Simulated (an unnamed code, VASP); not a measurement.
# PbS in VASP and in the unnamed code

The input POSCAR:

```
PbS
1.0
    2.9405000000     -2.9000000000      0.0000000000
    2.9405000000      2.9000000000      0.0000000000
   -1.0800549142      0.0000000000     11.7092938464
Pb S
2 2
Direct
    0.7756000000      0.7756000000      0.6363800000
    0.2244000000      0.2244000000      0.3636200000
    0.2684000000      0.2684000000      0.5986000000
    0.7316000000      0.7316000000      0.4014000000
```

The input INCAR.step1:

```
PREC = Accurate
ENCUT = 520
ISMEAR = -1
SIGMA = 0.01
LREAL = False
LASPH = True
NELM = 60
GGA = PE
ALGO = Normal
EDIFF = 1E-4
LWAVE = True
LCHARG = False
KPAR = 4
```

INCAR.step2

```
PREC = Accurate
ENCUT = 520
EDIFF = 1E-7
ISMEAR = -1
SIGMA = 0.01
LREAL = False
LASPH = True
NELM = 60
ALGO = Normal
ISIF = 2
LWAVE = False
LCHARG = False
METAGGA = R2SCAN
LMIXTAU = True
IBRION = 2
NSW = 80
EDIFFG = -0.02
ISTART = 1
KPAR = 4
```

The input KPOINTS:

```
regular mesh
0
Gamma
  8 8 3
```

Input for the unnamed code:

```yaml
crystal:
  lattice:
    - [2.9405, -2.9, 0.0]
    - [2.9405, 2.9, 0.0]
    - [-1.0800549142, 0.0, 11.7092938464]
  atoms:
    - { symbol: Pb, position: [0.7756, 0.7756, 0.63638] }
    - { symbol: Pb, position: [0.2244, 0.2244, 0.36362] }
    - { symbol: S, position: [0.2684, 0.2684, 0.5986] }
    - { symbol: S, position: [0.7316, 0.7316, 0.4014] }
kpoints:
  mp_grid: { grid: [8, 8, 3] }
scf:
  occupations: { method: fermi_dirac, width: 0.01 }
hamiltonian:
  xc: r2scan
  pseudopotentials: { kind: paw }
output:
  forces: true
  stress: true
  populations: true
  efg: { quadrupole_moments_barn: { S: -0.0694 }, contact_densities: true }
relax:
  f_tol: 0.02
  max_steps: 60
```

Alike in both runs: task relaxation of the atoms; functional r2SCAN; k mesh 8 × 8 × 3; occupations fermi-dirac, width 0.01 eV; no spin polarisation.

```csv
,VASP,unnamed code
version,VASP 6.6.1,unnamed code
potentials or method,"VASP PAW PBE potentials, release 64 (Pb_d, S)","plane-wave PAW, scalar-relativistic"
plane-wave cutoff (eV),520,500
valence electrons in the cell,40,40
```

```csv
,VASP,unnamed code,unnamed code less VASP
"gap on the k mesh at the Fermi level, each at its own relaxed structure (eV)",1.86,1.85,-0.006
```

VASP's potentials were made for PBE, not for r2SCAN. The unnamed code's warnings: stress scf threshold loose.

Neither program's run includes spin-orbit coupling.

Time and hardware:

- unnamed code: 174 s of wall time on 1 thread of an Arm Neoverse V1, started by `dft run input.yaml --threads 1 --pin off --max-ram 3072MiB --backend cpu --events-out ev --progress --plain --runs-dir out`.

Each time is that of a single run on a shared host, so it is rough. The unnamed code's time covers its whole relaxation, of 5 steps. The unnamed code was a development build.
